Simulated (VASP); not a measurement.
The system is Mg3ZrN2.

```
Mg Zr N
1.0
     5.50642    0.00000    0.00000
    -2.75321    4.76870    0.00000
     0.00000    0.00000    3.22815
Mg Zr N
3 1 2
Cartesian
  -1.3766 2.3844 0.0000
  1.3766 2.3844 0.0000
  2.7532 0.0000 0.0000
  0.0000 0.0000 1.6141
  2.7532 1.5896 1.6141
  0.0000 3.1791 1.6141
```

The cell was generated, and may not be a known phase.

```yaml
Program: VASP 6.6.1
Task: relaxation of cell and atoms
Functional: PBE
Potentials_or_basis: VASP PAW PBE potentials, release 64 (Mg, Zr_sv, N)
Cutoff: 600 eV
k_mesh: 4 × 4 × 5
Occupations: gaussian, width 0.2 eV
Spin: no spin polarisation
```

At the start: pressure -5.1 GPa; volume 14.13 Å³/atom.

Question: How do energy, volume and symmetry change on relaxing?

Answer: Over 5 steps the energy falls by 19.4 meV/atom and the volume is 13.51 Å³/atom (-4.4 %); space group P6/mmm (No. 191, to 0.1 Å) before and after.

The path:
```csv
step,energy change (eV),largest force (eV/Å),pressure (GPa),volume (Å³)
1,0.0000,0.0000,-5.07,84.77
2,-0.1028,0.0000,2.53,79.37
3,-0.1126,0.0000,0.64,80.53
4,-0.1125,0.0000,0.51,80.62
5,-0.1166,0.0000,0.15,81.07
```

Final structure:
```
CELL_PARAMETERS angstrom
5.48880 0.00000 0.00000
-2.74440 4.75344 0.00000
0.00000 0.00000 3.10728
ATOMIC_POSITIONS crystal
Mg 0.00000 0.50000 0.00000
Mg 0.50000 0.50000 0.00000
Mg 0.50000 0.00000 0.00000
Zr 0.00000 0.00000 0.50000
N 0.66667 0.33333 0.50000
N 0.33333 0.66667 0.50000
```

Caveat: the k points lie up to 0.40 Å⁻¹ apart in the final cell, too coarse for converged energies and pressures of a metal.

Time and hardware: the PBE cell relaxation behind this (6 atoms in its input) took 2.2 min (wall time) on one MPI rank of Intel Xeon (Emerald Rapids). Launch command: `mpirun -np 1 vasp_std > vasp.out`. The host was shared with other jobs, which can slow a run.
